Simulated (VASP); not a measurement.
Set up this calculation in VASP 6.6.1, as the native input.

```yaml
Task: single point
Functional: PBE
Potentials_or_basis: VASP PAW PBE potentials, release 64 (In_d, Sb)
Cutoff: 500 eV
k_mesh: 10 × 10 × 10
Occupations: gaussian, width 0.01 eV
Spin: no spin polarisation
Dipole_correction: no
Further_INCAR_settings: ALGO = Normal; EDIFF = 1e-06; NBANDS = 16
```

The structure of InSb lies in POSCAR:

```
InSb
1.0
    0.0000000000      3.3009795943      3.3672399780
    3.3009795943      0.0000000000      3.3672399780
    3.3009795943      3.3009795943      0.0000000000
In Sb
1 1
Direct
    0.0000000000      0.0000000000      0.0000000000
    0.2500000000      0.2500000000      0.2500000000
```

These files were run (other wordings do the same):

INCAR

```
  PREC = Accurate
  ENCUT = 500
  EDIFF = 1E-6
  ISMEAR = 0
  SIGMA = 0.01
  LREAL = F
  LASPH = T
  NELM = 120
  ALGO = Normal
  ISIF = 2
  LWAVE = F
  LCHARG = F
  GGA = PE
  NBANDS = 16
  GGA_COMPAT = F
```

KPOINTS

```
regular mesh
0
Gamma
  10 10 10
```

Potentials or basis: VASP PAW PBE potentials, release 64 (In_d, Sb).

Launch:

```bash
$ cat potpaw_PBE.64/In_d/POTCAR potpaw_PBE.64/Sb/POTCAR > POTCAR
$ mpirun -np 1 vasp_std > vasp.out
```

It gave:

```
Pressure               : -0.2 GPa
Band gap on the k mesh : zero (filled and empty bands touch)
```

Caveat: semilocal functionals underestimate gaps, and a narrow one can read as zero; spin-orbit coupling is left out, which moves the levels of the heavy elements.

It took 3.2 min on 1 thread of Intel Xeon 8259CL (shared host), peak memory 0.28 GiB.
